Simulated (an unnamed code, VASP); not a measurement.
## LaF5 in VASP and in the unnamed code

```
La F
1.0
     0.00000    3.50827    3.50827
     3.50827    0.00000    3.50827
     3.50827    3.50827    0.00000
La F
1 5
Direct
  0.00000 0.00000 0.00000
  0.12500 0.62500 0.62500
  0.62500 0.62500 0.62500
  0.62500 0.12500 0.62500
  0.62500 0.62500 0.12500
  0.25000 0.25000 0.25000
```

Change from the starting cell: species swapped into the ErCu5 type (F-43m, No. 216).

Alike in both runs: task relaxation of cell and atoms; functional PBE; k mesh 4 × 4 × 4; occupations gaussian, width 0.1 eV; no spin polarisation.

```csv
,VASP,unnamed code
version,VASP 6.6.1,unnamed code
potentials or method,"VASP PAW PBE potentials, release 64 (La, F), cutoff 600 eV","scalar-relativistic, plane waves, PAW"
valence electrons in the cell,46,46
```

|  | VASP | unnamed code | unnamed code less VASP |
| --- | --- | --- | --- |
| gap on the k mesh at the Fermi level, each at its own relaxed structure (eV) | none | none | - |
| relaxed volume (Å³/atom) | 11.43 | 11.54 | +0.109 |
| relaxed cell length with the largest relative difference (Å) | 4.595 | 4.609 | +0.0145 |

A gap of «none» marks a metal or a gap that the smearing closes.

The k mesh is coarse, so the values compare programs but aren't converged. Neither program's run includes spin-orbit coupling. Noted on VASP's run: the volume moved by over 15 %.

How long it took:

- unnamed code: 27 s of wall time on 1 thread of an Intel Xeon at 2.5 GHz (Skylake/Cascade Lake), started by `dft run input.yaml --threads 1 --pin off --max-ram 2560MiB --backend cpu --events-out ev --progress --plain --runs-dir out`.

Each time is that of a single run on a shared host, so it is rough. The unnamed code's time covers its whole relaxation, of 7 steps. The unnamed code was a development build.
